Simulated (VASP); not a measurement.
# KCoF3 (Pm-3m) in VASP: further runs

KCoF3 is run at these levels: LDA+U; tasks: single point.

Program: VASP 6.6.1. These are calculated values, not measurements. Logs are shortened: lines on timing, memory, paths and dates and some standing lists are left out, and cuts for length are marked.

## Step 1: The cell of the first run

The structure is cubic, space group Pm-3m (No. 221). The conventional cell has a = 4.071 Å, b = 4.071 Å, c = 4.071 Å, α = 90.00°, β = 90.00°, γ = 90.00°. K (site symmetry m-3m) has 12 F at 2.88 Å and 8 Co at 3.53 Å within 3.8 Å. Within 2.7 Å of F (site symmetry 4/mmm) lie 2 Co at 2.04 Å. Co (site symmetry m-3m) has 6 F at 2.04 Å within 2.7 Å.

## Step 2: Single point, LDA+U, collinear spin, ferromagnetic start

Input file INCAR:

```
  PREC = Accurate
  ENCUT = 700
  EDIFF = 1E-6
  ISMEAR = -1
  SIGMA = 0.02
  LREAL = F
  LASPH = T
  NELM = 200
  ALGO = Normal
  ISIF = 2
  LWAVE = F
  LCHARG = T
  ISPIN = 2
  MAGMOM = 0 0 0 0 3
  LORBIT = 11
  LMAXMIX = 4
  LDAU = T
  LDAUTYPE = 2
  LDAUL = -1 -1 2
  LDAUU = 0 0 3.32
  LDAUJ = 0 0 0
  LDAUPRINT = 1
  GGA = CA
  LELF = T
  LVHAR = T
  NBANDS = 36
  GGA_COMPAT = F
```

Input file KPOINTS:

```
regular mesh
0
Gamma
  5 5 5
```

Input file POSCAR:

```
KCoF3
1.0
    4.0710000000      0.0000000000      0.0000000000
    0.0000000000      4.0710000000      0.0000000000
    0.0000000000      0.0000000000      4.0710000000
K F Co
1 3 1
Direct
    0.0000000000      0.0000000000      0.0000000000
    0.0000000000      0.5000000000      0.5000000000
    0.5000000000      0.0000000000      0.5000000000
    0.5000000000      0.5000000000      0.0000000000
    0.5000000000      0.5000000000      0.5000000000
```

Potentials or basis: VASP PAW LDA potentials, release 64 (K_sv, F, Co_sv).

On the command line:

```
cat potpaw_LDA.64/K_sv/POTCAR potpaw_LDA.64/F/POTCAR potpaw_LDA.64/Co_sv/POTCAR > POTCAR
mpirun -np 1 vasp_std > vasp.out
```

OUTCAR:

```text
PREC = Accurate
   ENCUT = 700
   EDIFF = 1E-6
   ISMEAR = -1
   LREAL = F
   LASPH = T
   NELM = 200
   ISIF = 2
   ISPIN = 2
   LORBIT = 11
   GGA = CA

 ion  position               nearest neighbor table
   1  0.000  0.000  0.000-
   2  0.000  0.500  0.500-   5 2.04   5 2.04
   3  0.500  0.000  0.500-   5 2.04   5 2.04
   4  0.500  0.500  0.000-   5 2.04   5 2.04
   5  0.500  0.500  0.500-   2 2.04   3 2.04   4 2.04   4 2.04   3 2.04   2 2.04

  LATTYP: Found a simple cubic cell.
 ALAT       =     4.0710000000

  Lattice vectors:

 A1 = (   4.0710000000,   0.0000000000,   0.0000000000)
 A2 = (   0.0000000000,   4.0710000000,   0.0000000000)
 A3 = (   0.0000000000,   0.0000000000,   4.0710000000)

Analysis of symmetry for initial positions (statically):
=====================================================================
 Subroutine PRICEL returns:
 Original cell was already a primitive cell.

 Routine SETGRP: Setting up the symmetry group for a
 simple cubic supercell.

 Subroutine GETGRP returns: Found 48 space group operations
 (whereof 48 operations were pure point group operations)
 out of a pool of 48 trial point group operations.

The static configuration has the point symmetry O_h .

Analysis of symmetry for dynamics (positions and initial velocities):
=====================================================================
 Subroutine PRICEL returns:
 Original cell was already a primitive cell.

 Routine SETGRP: Setting up the symmetry group for a
 simple cubic supercell.

 Subroutine GETGRP returns: Found 48 space group operations
 (whereof 48 operations were pure point group operations)
 out of a pool of 48 trial point group operations.

The dynamic configuration has the point symmetry O_h .

Analysis of structural, dynamic, and magnetic symmetry:
=====================================================================
 Subroutine PRICEL returns:
 Original cell was already a primitive cell.

 Routine SETGRP: Setting up the symmetry group for a
 simple cubic supercell.

 Subroutine GETGRP returns: Found 48 space group operations
 (whereof 48 operations were pure point group operations)
 out of a pool of 48 trial point group operations.

The overall configuration has the point symmetry O_h .

 Subroutine INISYM returns: Found 48 space group operations
 (whereof 48 operations are pure point group operations),
 and found     1 'primitive' translations

----------------------------------------------------------------------------------------

                                     Primitive cell

  volume of cell :      67.4688

  direct lattice vectors                    reciprocal lattice vectors
     4.071000000  0.000000000  0.000000000     0.245639892  0.000000000  0.000000000
     0.000000000  4.071000000  0.000000000     0.000000000  0.245639892  0.000000000
     0.000000000  0.000000000  4.071000000     0.000000000  0.000000000  0.245639892

  length of vectors
     4.071000000  4.071000000  4.071000000     0.245639892  0.245639892  0.245639892

  position of ions in fractional coordinates (direct lattice)
     0.000000000  0.000000000  0.000000000
     0.000000000  0.500000000  0.500000000
     0.500000000  0.000000000  0.500000000
     0.500000000  0.500000000  0.000000000
     0.500000000  0.500000000  0.500000000

  ion indices of the primitive-cell ions
   primitive index   ion index
                 1           1
                 2           2
                 3           3
                 4           4
                 5           5

----------------------------------------------------------------------------------------

 KPOINTS: regular mesh

Automatic generation of k-mesh.
 Grid dimensions read from file:
 generate k-points for:    5    5    5

 Generating k-lattice:

  Cartesian coordinates                     Fractional coordinates (reciprocal lattice)
     0.049127978  0.000000000  0.000000000     0.200000000  0.000000000  0.000000000
     0.000000000  0.049127978  0.000000000     0.000000000  0.200000000  0.000000000
     0.000000000  0.000000000  0.049127978     0.000000000  0.000000000  0.200000000

  Length of vectors
     0.049127978  0.049127978  0.049127978

  Shift w.r.t. Gamma in fractional coordinates (k-lattice)
     0.000000000  0.000000000  0.000000000

 Subroutine IBZKPT returns following result:
 ===========================================

 Found     10 irreducible k-points:

 Following reciprocal coordinates:
            Coordinates               Weight
[... 23 lines left out ...]
   LNONCOLLINEAR =      F non collinear calculations
   LSORBIT =      F    spin-orbit coupling
   LASPH  =      T    aspherical Exc in radial PAW
   ENCUT  =  700.0 eV  51.45 Ry    7.17 a.u.   8.78  8.78  8.78*2*pi/ulx,y,z
   NELM   =    200;   NELMIN=  2; NELMDL= -5     # of ELM steps
   EDIFF  = 0.1E-05   stopping-criterion for ELM
   LREAL  =      F    real-space projection
   EDIFFG = 0.1E-04   stopping-criterion for IOM
   NSW    =      0    number of steps for IOM
   IBRION =     -1    ionic relax: 0-MD 1-quasi-New 2-CG
   NFREE  =      0    steps in history (QN), initial steepest desc. (CG)
   ISIF   =      2    stress and relaxation
   ISYM   =      2    0-nonsym 1-usesym 2-fastsym
   POTIM  = 0.5000    time-step for ionic-motion
   TEBEG  =    0.0;   TEEND  =   0.0 temperature during run
   PSTRESS=    0.0 pullay stress
   NELECT =      47.0000    total number of electrons
   NUPDOWN=      -1.0000    fix difference up-down
   EMIN   =  10.00;   EMAX   =-10.00  energy-range for DOS
   EFERMI =   0.00;   METHOD = LEGACY
   ISMEAR =    -1;   SIGMA  =   0.02  broadening in eV -4-tet -1-fermi 0-gaus
   EFERMI_NEDOS =   21; number of points for ismear=-14 and -15
   IALGO  =     38    algorithm
   IMIX   =      4    mixing-type and parameters
     AMIX     =   0.40;   BMIX     =  1.00
     AMIX_MAG =   1.60;   BMIX_MAG =  1.00
  volume/ion in A,a.u.               =      13.49        91.06
  Fermi-wavevector in a.u.,A,eV,Ry     =   1.451241  2.742449 28.655255  2.106102
  Thomas-Fermi vector in A             =   2.568761
   LORBIT       =     11    0 simple, 1 ext, 2 COOP (PROOUT), +10 PAW based schemes
 LDA+U is selected, type is set to LDAUTYPE =  2
   angular momentum for each species LDAUL =    -1   -1    2
   U (eV)           for each species LDAUU =   0.0  0.0  3.3
   J (eV)           for each species LDAUJ =   0.0  0.0  0.0
   GGA     = CA    functional components
   LHFCALC =     F    Hartree Fock is set to
   AEXX    =    0.0000 exact exchange contribution
   IVDW    =     0    specifies the selected vdW correction
   LEPSILON=     F    determine dielectric tensor
   LRPA    =     F    only Hartree local field effects (RPA)
 spin polarized calculation
  energy-cutoff  :      700.00
  volume of cell :       67.47
 maximum number of plane-waves:      2897
 NGX is ok and might be reduce to    36

atom =   5  type =  3  l = 2

 onsite density matrix

spin component  1

  0.9270 -0.0000 -0.0000  0.0000  0.0000
 -0.0000  0.9270  0.0000 -0.0000  0.0000
 -0.0000  0.0000  0.9582  0.0000  0.0000
  0.0000 -0.0000  0.0000  0.9270  0.0000
  0.0000  0.0000  0.0000  0.0000  0.9582

spin component  2

  0.6196  0.0000  0.0000 -0.0000 -0.0000
  0.0000  0.6196 -0.0000 -0.0000 -0.0000
  0.0000 -0.0000  0.0753 -0.0000 -0.0000
 -0.0000 -0.0000 -0.0000  0.6196  0.0000
 -0.0000 -0.0000 -0.0000  0.0000  0.0753

 occupancies and eigenvectors

  o =  0.0753  v =  0.0000  0.0000  0.0000  0.0000  0.0000  0.0000  0.0000  0.0069  0.0000  1.0000      0.0000  0.0000  0.0000  0.0000  0.0000  0.0000  0.0000  0.0000  0.0000  0.0000
  o =  0.0753  v =  0.0000  0.0000  0.0000  0.0000  0.0000  0.0000  0.0000  1.0000  0.0000 -0.0069      0.0000  0.0000  0.0000  0.0000  0.0000  0.0000  0.0000  0.0000  0.0000  0.0000
  o =  0.6196  v =  0.0000  0.0000  0.0000  0.0000  0.0000  0.0000 -0.9261  0.0000 -0.3773  0.0000      0.0000  0.0000  0.0000  0.0000  0.0000  0.0000  0.0000  0.0000  0.0000  0.0000
  o =  0.6196  v =  0.0000  0.0000  0.0000  0.0000  0.0000  0.0000  0.3773  0.0000 -0.9261  0.0000      0.0000  0.0000  0.0000  0.0000  0.0000  0.0000  0.0000  0.0000  0.0000  0.0000
  o =  0.6196  v =  0.0000  0.0000  0.0000  0.0000  0.0000  1.0000  0.0000  0.0000  0.0000  0.0000      0.0000  0.0000  0.0000  0.0000  0.0000  0.0000  0.0000  0.0000  0.0000  0.0000
  o =  0.9270  v =  0.0000  0.3956  0.0000  0.9184  0.0000  0.0000  0.0000  0.0000  0.0000  0.0000      0.0000  0.0000  0.0000  0.0000  0.0000  0.0000  0.0000  0.0000  0.0000  0.0000
  o =  0.9270  v =  1.0000  0.0000  0.0000  0.0000  0.0000  0.0000  0.0000  0.0000  0.0000  0.0000      0.0000  0.0000  0.0000  0.0000  0.0000  0.0000  0.0000  0.0000  0.0000  0.0000
  o =  0.9270  v =  0.0000 -0.9184 -0.0000  0.3956 -0.0000  0.0000  0.0000  0.0000  0.0000  0.0000      0.0000  0.0000  0.0000  0.0000  0.0000  0.0000  0.0000  0.0000  0.0000  0.0000
  o =  0.9582  v =  0.0000 -0.0000  1.0000  0.0000 -0.0023  0.0000  0.0000  0.0000  0.0000  0.0000      0.0000  0.0000  0.0000  0.0000  0.0000  0.0000  0.0000  0.0000  0.0000  0.0000
  o =  0.9582  v =  0.0000 -0.0000  0.0023 -0.0000  1.0000  0.0000  0.0000  0.0000  0.0000  0.0000      0.0000  0.0000  0.0000  0.0000  0.0000  0.0000  0.0000  0.0000  0.0000  0.0000

 number of electron      47.0000007 magnetization       3.0000090

 Free energy of the ion-electron system (eV)
  ---------------------------------------------------
  ext. energy  EPLUGINS =         0.00000000
  ---------------------------------------------------
  free energy    TOTEN  =       -25.00415473 eV

  energy without entropy =      -24.99063266  energy(sigma->0) =      -24.99739370

 E-fermi :   2.0930     XC(G=0): -10.6106

 val. band max:        2.0908892689   @ k =   0.4000   0.2000   0.0000
 cond. band min:       2.0964677237   @ k =   0.4000   0.4000   0.2000
 fundamental gap:      0.0055784548
 Fermi energy:         2.0929636396

 spin component 1

 k-point     1 :       0.0000    0.0000    0.0000
  band No.  band energies     occupation
      1     -93.3956      1.00000
      2     -57.2233      1.00000
      3     -57.2233      1.00000
      4     -57.2233      1.00000
      5     -26.5138      1.00000
      6     -21.1229      1.00000
[... 369 lines left out ...]
     34      13.6984      0.00000
     35      13.6984      0.00000
 Fermi energy:         2.0929636396

 spin component 2

 k-point     1 :       0.0000    0.0000    0.0000
  band No.  band energies     occupation
      1     -90.3780      1.00000
      2     -54.2974      1.00000
      3     -54.2974      1.00000
      4     -54.2974      1.00000
      5     -26.5139      1.00000
      6     -20.9702      1.00000
[... 369 lines left out ...]
     34      13.7750      0.00000
     35      13.7750      0.00000
 [bands above 35 left out]

------------------------ aborting loop because EDIFF is reached ----------------------------------------

  FORCE on cell =-STRESS in cart. coord.  units (eV):
  Direction    XX          YY          ZZ          XY          YZ          ZX
  --------------------------------------------------------------------------------------
  -------------------------------------------------------------------------------------
  Total       -3.1230682     -3.1230682     -3.1230682     -0.0000000     -0.0000000      0.0000000
  in kB      -74.1632484    -74.1632484    -74.1632484     -0.0000000     -0.0000000      0.0000000
  external PRESSURE =     -74.1632484 kB  Pullay stress =       0.0000000 kB

 VOLUME and BASIS-vectors are now :
 -----------------------------------------------------------------------------
  energy-cutoff  :      700.00
  volume of cell :       67.47
      direct lattice vectors                 reciprocal lattice vectors
     4.071000000  0.000000000  0.000000000     0.245639892  0.000000000  0.000000000
     0.000000000  4.071000000  0.000000000     0.000000000  0.245639892  0.000000000
     0.000000000  0.000000000  4.071000000     0.000000000  0.000000000  0.245639892

 POSITION                                       TOTAL-FORCE (eV/Angst)
 -----------------------------------------------------------------------------------
      0.00000      0.00000      0.00000         0.000000      0.000000      0.000000
      0.00000      2.03550      2.03550         0.000000      0.000000      0.000000
      2.03550      0.00000      2.03550         0.000000      0.000000      0.000000
      2.03550      2.03550      0.00000         0.000000      0.000000      0.000000
      2.03550      2.03550      2.03550         0.000000      0.000000      0.000000
 -----------------------------------------------------------------------------------
    total drift:                                0.000000      0.000000      0.000000

  FREE ENERGIE OF THE ION-ELECTRON SYSTEM (eV)
  ---------------------------------------------------
  free  energy   TOTEN  =       -25.0041547323 eV

  energy  without entropy=      -24.9906326636  energy(sigma->0) =      -24.99739370

 total charge

# of ion       s       p       d       tot
------------------------------------------
    1        1.951   5.563   0.023   7.538
    2        1.717   4.340   0.000   6.057
    3        1.717   4.340   0.000   6.057
    4        1.717   4.340   0.000   6.057
    5        2.125   6.054   6.681  14.860
--------------------------------------------------
tot          9.228  24.637   6.704  40.570

 magnetization (x)

# of ion       s       p       d       tot
------------------------------------------
    1       -0.000  -0.000  -0.001  -0.001
    2        0.006   0.071   0.000   0.077
    3        0.006   0.071   0.000   0.077
    4        0.006   0.071   0.000   0.077
    5        0.010   0.008   2.684   2.702
--------------------------------------------------
tot          0.027   0.221   2.683   2.932
```

Run time: 76 s. Hardware: 1 thread of AMD EPYC 7R43 (Zen 3), shared host; peak memory 0.19 GiB.

Results:

```
Free energy                                           : -25.0042 eV
Pressure                                              : -7.4 GPa
Band gap on the k mesh                                : zero (filled and empty bands overlap)
Net moment                                            : 3.00 μB per cell
Site moments                                          : K -0.00; F +0.08; Co +2.70 μB
Valence electrons inside the program's atomic spheres : K 7.54; F 6.06; Co 14.86
```

Eigenvalues of the final occupation matrices:
```csv
site,spin,trace,eigenvalues
site 5 d,1,4.70,0.93 0.93 0.93 0.96 0.96
site 5 d,2,2.01,0.08 0.08 0.62 0.62 0.62
```

Caveat: the cell stands under tension; a cell with one magnetic atom can't hold antiferromagnetic order, which such compounds often take. The state reached can hang on the start; a lower one may exist.

## Step 3: Single point, LDA+U, collinear spin, ferromagnetic start

Input file INCAR:

```
SYSTEM = KCoF3
  ALGO = Normal
  EDIFF = 1E-6
  ENCUT = 700
  GGA_COMPAT = .FALSE.
  ISIF = 2
  ISMEAR = -1
  ISPIN = 2
  LASPH = .TRUE.
  LCHARG = .FALSE.
  LDAU = .TRUE.
  LDAUJ = 0 0 0
  LDAUL = -1 -1 2
  LDAUPRINT = 1
  LDAUTYPE = 2
  LDAUU = 0 0 3.32
  LMAXMIX = 4
  LORBIT = 11
  LREAL = .FALSE.
  LWAVE = .FALSE.
  MAGMOM = 0 0 0 0 3
  NBANDS = 36
  NELM = 200
  PREC = Accurate
  SIGMA = 0.1
```

Input file KPOINTS:

```
k-points
0
G
  5 5 5
  0 0 0
```

POSCAR is that of step 2.

Potentials or basis: VASP PAW LDA potentials, release 64 (K_sv, F, Co_sv).

On the command line:

```
cat potpaw_LDA.64/K_sv/POTCAR potpaw_LDA.64/F/POTCAR potpaw_LDA.64/Co_sv/POTCAR > POTCAR
mpirun -np 1 vasp_std > vasp.out
```

Run time: 50 s. Hardware: 1 thread of Intel Xeon Platinum 8488C (Sapphire Rapids), shared host; peak memory 0.22 GiB.

Results (log left out):

| Item | Value |
| --- | --- |
| Free energy | -25.0843 eV |
| Pressure | -7.3 GPa |
| Band gap on the k mesh | zero (filled and empty bands overlap) |
| Net moment | 3.00 μB per cell |
| Site moments | K -0.00; F +0.08; Co +2.70 μB |
| Valence electrons inside the program's atomic spheres | K 7.54; F 6.06; Co 14.86 |

Levels at points of the mesh, in eV from the Fermi level:
Spin up:
```tsv
k point	band 21	band 22	band 23	band 24	band 25	band 26	band 27	band 28	band 29	band 30
(0.00, 0.00, 0.00)	-3.83	-3.83	-3.66	-3.66	-3.66	2.61	6.39	6.39	8.46	8.91
```
Spin down:
| k point | band 21 | band 22 | band 23 | band 24 | band 25 | band 26 |
| --- | --- | --- | --- | --- | --- | --- |
| (0.00, 0.00, 0.00) | -0.62 | -0.62 | -0.62 | 1.98 | 1.98 | 2.84 |

Eigenvalues of the final occupation matrices:
```tsv
site	spin	trace	eigenvalues
site 5 d	1	4.70	0.93 0.93 0.93 0.96 0.96
site 5 d	2	2.01	0.08 0.08 0.62 0.62 0.62
```

Caveat: the cell stands under tension; a cell with one magnetic atom can't hold antiferromagnetic order, which such compounds often take. The state reached can hang on the start; a lower one may exist.

The gap in the log of VASP goes by the Fermi energy; the results here count the filled bands.